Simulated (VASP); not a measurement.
# W (Im-3m) in VASP: notebook

The runs below take W through single point, relaxation of cell and atoms, with PBE.

Everything below comes from runs of VASP 6.6.1. Logs are shortened: lines on timing, memory, paths and dates and some standing lists are left out, and cuts for length are marked.

## 1. The cell of the first run

The structure is cubic, space group Im-3m (No. 229). Conventional cell: a = 3.183 Å, b = 3.183 Å, c = 3.183 Å, α = 90.00°, β = 90.00°, γ = 90.00°. W (site symmetry m-3m) has 14 W at 2.76 to 3.18 Å within 3.6 Å.

## 2. Single point, PBE

Contents of INCAR:

```
  ALGO = Normal
  EDIFF = 1E-6
  ENCUT = 500
  GGA = PE
  GGA_COMPAT = F
  ISIF = 2
  ISMEAR = -1
  LASPH = T
  LCHARG = T
  LELF = T
  LREAL = F
  LVHAR = T
  LWAVE = F
  NBANDS = 13
  NELM = 120
  PREC = Accurate
  SIGMA = 0.05
```

Contents of KPOINTS:

```
k-points
0
Gamma
  9 9 9
```

Contents of POSCAR:

```
W
1.0
   -1.5913758777      1.5913758777      1.5913758777
    1.5913758777     -1.5913758777      1.5913758777
    1.5913758777      1.5913758777     -1.5913758777
W
1
Direct
    0.0000000000      0.0000000000      0.0000000000
```

Potentials or basis: VASP PAW PBE potentials, release 64 (W_sv).

Command:

```sh
$ cat potpaw_PBE.64/W_sv/POTCAR > POTCAR
$ mpirun -np 1 vasp_std > vasp.out
```

OUTCAR:

```text
EDIFF = 1E-6
   ENCUT = 500
   GGA = PE
   ISIF = 2
   ISMEAR = -1
   LASPH = T
   LREAL = F
   NELM = 120
   PREC = Accurate

 ion  position               nearest neighbor table
   1  0.000  0.000  0.000-

  LATTYP: Found a body centered cubic cell.
 ALAT       =     3.1827517554

  Lattice vectors:

 A1 = (  -1.5913758777,   1.5913758777,   1.5913758777)
 A2 = (   1.5913758777,  -1.5913758777,   1.5913758777)
 A3 = (   1.5913758777,   1.5913758777,  -1.5913758777)

Analysis of symmetry for initial positions (statically):
=====================================================================
 Subroutine PRICEL returns:
 Original cell was already a primitive cell.

 Routine SETGRP: Setting up the symmetry group for a
 body centered cubic supercell.

 Subroutine GETGRP returns: Found 48 space group operations
 (whereof 48 operations were pure point group operations)
 out of a pool of 48 trial point group operations.

The static configuration has the point symmetry O_h .

Analysis of symmetry for dynamics (positions and initial velocities):
=====================================================================
 Subroutine PRICEL returns:
 Original cell was already a primitive cell.

 Routine SETGRP: Setting up the symmetry group for a
 body centered cubic supercell.

 Subroutine GETGRP returns: Found 48 space group operations
 (whereof 48 operations were pure point group operations)
 out of a pool of 48 trial point group operations.

The dynamic configuration has the point symmetry O_h .

 Subroutine INISYM returns: Found 48 space group operations
 (whereof 48 operations are pure point group operations),
 and found     1 'primitive' translations

----------------------------------------------------------------------------------------

                                     Primitive cell

  volume of cell :      16.1205

  direct lattice vectors                    reciprocal lattice vectors
    -1.591375878  1.591375878  1.591375878     0.000000000  0.314193527  0.314193527
     1.591375878 -1.591375878  1.591375878     0.314193527  0.000000000  0.314193527
     1.591375878  1.591375878 -1.591375878     0.314193527  0.314193527  0.000000000

  length of vectors
     2.756343874  2.756343874  2.756343874     0.444336747  0.444336747  0.444336747

  position of ions in fractional coordinates (direct lattice)
     0.000000000  0.000000000  0.000000000

  ion indices of the primitive-cell ions
[... 80 lines left out ...]
   ISIF   =      2    stress and relaxation
   ISYM   =      2    0-nonsym 1-usesym 2-fastsym
   POTIM  = 0.5000    time-step for ionic-motion
   TEBEG  =    0.0;   TEEND  =   0.0 temperature during run
   PSTRESS=    0.0 pullay stress
   NELECT =      14.0000    total number of electrons
   NUPDOWN=      -1.0000    fix difference up-down
   EMIN   =  10.00;   EMAX   =-10.00  energy-range for DOS
   EFERMI =   0.00;   METHOD = LEGACY
   ISMEAR =    -1;   SIGMA  =   0.05  broadening in eV -4-tet -1-fermi 0-gaus
   EFERMI_NEDOS =   21; number of points for ismear=-14 and -15
   IALGO  =     38    algorithm
   IMIX   =      4    mixing-type and parameters
     AMIX     =   0.40;   BMIX     =  1.00
     AMIX_MAG =   1.60;   BMIX_MAG =  1.00
  volume/ion in A,a.u.               =      16.12       108.79
  Fermi-wavevector in a.u.,A,eV,Ry     =   1.561917  2.951596 33.192584  2.439586
  Thomas-Fermi vector in A             =   2.664912
   LORBIT       =      0    0 simple, 1 ext, 2 COOP (PROOUT), +10 PAW based schemes
   GGA     = PE    functional components
   LHFCALC =     F    Hartree Fock is set to
   AEXX    =    0.0000 exact exchange contribution
   IVDW    =     0    specifies the selected vdW correction
   LEPSILON=     F    determine dielectric tensor
   LRPA    =     F    only Hartree local field effects (RPA)
 non-spin polarized calculation
  energy-cutoff  :      500.00
  volume of cell :       16.12
 maximum number of plane-waves:       420
   NGX =  9   NGY =  9   NGZ =  9

 number of electron      14.0000001 magnetization

 Free energy of the ion-electron system (eV)
  ---------------------------------------------------
  ext. energy  EPLUGINS =         0.00000000
  ---------------------------------------------------
  free energy    TOTEN  =       -12.96933449 eV

  energy without entropy =      -12.96085039  energy(sigma->0) =      -12.96509244

 E-fermi :  11.2638     XC(G=0): -13.5458

 val. band max:       10.9182345877   @ k =   0.4444   0.1111   0.0000
 cond. band min:      11.2791088577   @ k =  -0.3333   0.3333   0.2222
 fundamental gap:      0.3608742700
 Fermi energy:        11.2637529516

 k-point     1 :       0.0000    0.0000    0.0000
  band No.  band energies     occupation
      1     -63.0044      2.00000
      2     -26.5904      2.00000
      3     -26.5904      2.00000
      4     -26.5904      2.00000
      5       1.6577      2.00000
      6      10.0007      2.00000
      7      10.0007      2.00000
      8      10.0007      2.00000
      9      13.4235      0.00000
     10      13.4235      0.00000
     11      25.6801      0.00000
     12      25.6801      0.00000
     13      25.6801      0.00000
[... 354 lines left out ...]
  band No.  band energies     occupation
      1     -62.8575      2.00000
      2     -27.6859      2.00000
      3     -27.1746      2.00000
      4     -26.7866      2.00000
      5       6.2683      2.00000
      6       8.6027      2.00000
      7       9.0144      2.00000
      8      12.1060      0.00000
      9      15.5309      0.00000
     10      18.7289      0.00000
     11      21.0337      0.00000
     12      25.2260      0.00000
     13      27.5129      0.00000

 [... further k-points ...]

------------------------ aborting loop because EDIFF is reached ----------------------------------------

  FORCE on cell =-STRESS in cart. coord.  units (eV):
  Direction    XX          YY          ZZ          XY          YZ          ZX
  --------------------------------------------------------------------------------------
  -------------------------------------------------------------------------------------
  Total        0.0515387      0.0515387      0.0515387      0.0000000     -0.0000000      0.0000000
  in kB        5.1223053      5.1223053      5.1223053      0.0000000     -0.0000000      0.0000000
  external PRESSURE =       5.1223053 kB  Pullay stress =       0.0000000 kB

 VOLUME and BASIS-vectors are now :
 -----------------------------------------------------------------------------
  energy-cutoff  :      500.00
  volume of cell :       16.12
      direct lattice vectors                 reciprocal lattice vectors
    -1.591375878  1.591375878  1.591375878     0.000000000  0.314193527  0.314193527
     1.591375878 -1.591375878  1.591375878     0.314193527  0.000000000  0.314193527
     1.591375878  1.591375878 -1.591375878     0.314193527  0.314193527  0.000000000

 POSITION                                       TOTAL-FORCE (eV/Angst)
 -----------------------------------------------------------------------------------
      0.00000      0.00000      0.00000        -0.000000      0.000000      0.000000
 -----------------------------------------------------------------------------------
    total drift:                                0.000000     -0.000000      0.000000

  FREE ENERGIE OF THE ION-ELECTRON SYSTEM (eV)
  ---------------------------------------------------
  free  energy   TOTEN  =       -12.9693344897 eV

  energy  without entropy=      -12.9608503944  energy(sigma->0) =      -12.96509244
```

stdout:

```text
POSCAR found type information on POSCAR W
 POSCAR found :  1 types and       1 ions
 scaLAPACK will be used
 LDA part: xc-table for (Slater+PW92), standard interpolation
 POSCAR, INCAR and KPOINTS ok, starting setup
 FFT: planning ... GRIDC
 FFT: planning ... GRID_SOFT
 FFT: planning ... GRID
 WAVECAR not read
 entering main loop
```

Run time: 8.5 s. Hardware: 1 thread of Intel Xeon 8259CL, shared host; peak memory 0.12 GiB.

What came out:

```
Free energy            : -12.9693 eV
Pressure               : 0.5 GPa
Band gap on the k mesh : zero (band 7 reaches 15.12 eV, above the bottom of band 8 at 10.00 eV)
```

Caveat: spin-orbit coupling is left out, which moves the levels of the heavy elements.

## 3. Relaxation of cell and atoms, PBE

This run uses another cell than the first one, of 15.85 Å³/atom, 0.983 times its volume.

Contents of INCAR:

```
SYSTEM = W
ALGO = Normal
EDIFF = 1E-7
EDIFFG = -0.01
ENCUT = 500
GGA = PE
GGA_COMPAT = .FALSE.
IBRION = 2
ISIF = 3
ISMEAR = -1
LASPH = .TRUE.
LCHARG = .FALSE.
LREAL = .FALSE.
LWAVE = .FALSE.
NELM = 120
NELMIN = 4
NSW = 80
PREC = Accurate
SIGMA = 0.05
```

Contents of KPOINTS:

```
k-points
0
G
  9 9 9
  0 0 0
```

Contents of POSCAR:

```
W
1.0
   -1.5823000000      1.5823000000      1.5823000000
    1.5823000000     -1.5823000000      1.5823000000
    1.5823000000      1.5823000000     -1.5823000000
W
1
Direct
    0.0000000000      0.0000000000      0.0000000000
```

Potentials or basis: VASP PAW PBE potentials, release 64 (W_sv).

Command:

```sh
$ cat potpaw_PBE.64/W_sv/POTCAR > POTCAR
$ mpirun -np 1 vasp_std > vasp.out
```

It took 22 s on 1 thread of Intel Xeon 8259CL, shared host; peak memory 0.13 GiB.

Results (log left out):

```yaml
Free_energy: -12.9692 eV
Relaxed_volume: 16.15 Å³/atom
Relaxed_cell: a = 2.758 Å, b = 2.758 Å, c = 2.758 Å, α = 109.47°, β = 109.47°, γ = 109.47°
Space_group_after_relaxing_to_0.05_Å: Im-3m (No. 229)
Energy_gained_by_relaxing: 5.5 meV/atom
Ionic_steps: 4
Pressure_after_relaxing: 0.0 GPa
Band_gap_on_the_k_mesh: zero (band 7 reaches 15.09 eV, above the bottom of band 8 at 9.98 eV)
```

Step by step:
```
step  energy change (eV)  largest force (eV/Å)  pressure (GPa)  volume (Å³)
   1              0.0000                0.0000            5.99        15.85
   2              0.0568                0.0000          -17.19        17.24
   3             -0.0055                0.0000           -0.18        16.16
   4             -0.0055                0.0000           -0.01        16.15
```

Final structure:
```
W
1.0
    -1.59231    1.59231    1.59231
     1.59231   -1.59231    1.59231
     1.59231    1.59231   -1.59231
W
1
Direct
  0.00000 0.00000 0.00000
```

Levels at points of the mesh, in eV from the Fermi level:
```csv
k point,band 4,band 5,band 6,band 7,band 8,band 9,band 10,band 11
"(0.00, 0.00, 0.00)",-37.86,-9.60,-1.26,-1.26,-1.26,2.16,2.16,14.41
```

Caveat: spin-orbit coupling is left out, which moves the levels of the heavy elements. Zero-point motion and thermal expansion aren't in these numbers.
